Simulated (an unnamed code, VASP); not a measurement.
# MoSeS in VASP and in the unnamed code

```
CELL_PARAMETERS angstrom
3.14625 0.00000 0.00000
-1.57312 2.72473 0.00000
0.00000 0.00000 24.52000
ATOMIC_POSITIONS crystal
Se 0.00000 0.00000 0.55594
Mo 0.33333 0.66667 0.62570
S 0.00000 0.00000 0.68859
```

Alike in both runs: task single point; functional PBEsol; dispersion D3(BJ); k mesh 12 × 12 × 1; occupations gaussian, width 0.04 eV; no spin polarisation.

|  | VASP | unnamed code |
| --- | --- | --- |
| version | VASP 6.6.1 | unnamed code |
| potentials or method | VASP PAW PBE potentials, release 64 (Se, Mo_sv, S), cutoff 400 eV | scalar-relativistic, plane waves, PAW |
| valence electrons in the cell | 26 | 36 |

The unnamed code gave:

- gap on the k mesh at the Fermi level (eV): 1.68
- least direct gap on the mesh (eV): 1.91
- rms of the force components (eV/Å): 0.038

Task: Which values does VASP return?

Result: gap on the k mesh at the Fermi level (eV): 1.68; least direct gap on the mesh (eV): 1.91; rms of the force components (eV/Å): 0.062.

VASP's potentials were made for PBE, not for PBEsol, and the unnamed code warns of the same on its side. Atom by atom the forces differ by 0.024 eV/Å (rms over components). VASP's potentials hold 26 valence electrons a cell and the unnamed code's 36, so a difference there can come from the potentials and not from the codes.

Time and hardware:

- unnamed code: 4 s of wall time on 2 threads of an Intel Xeon 6975P-C (Granite Rapids), started by `dft run input.yaml --threads 2 --pin off --max-ram 5120MiB --backend cpu --events-out ev --progress --plain --runs-dir out`.

Each time is that of a single run on a host shared with other jobs, which can slow it. A run may also have computed things that aren't shown. The unnamed code was a development build. These times show the scale of the cost.
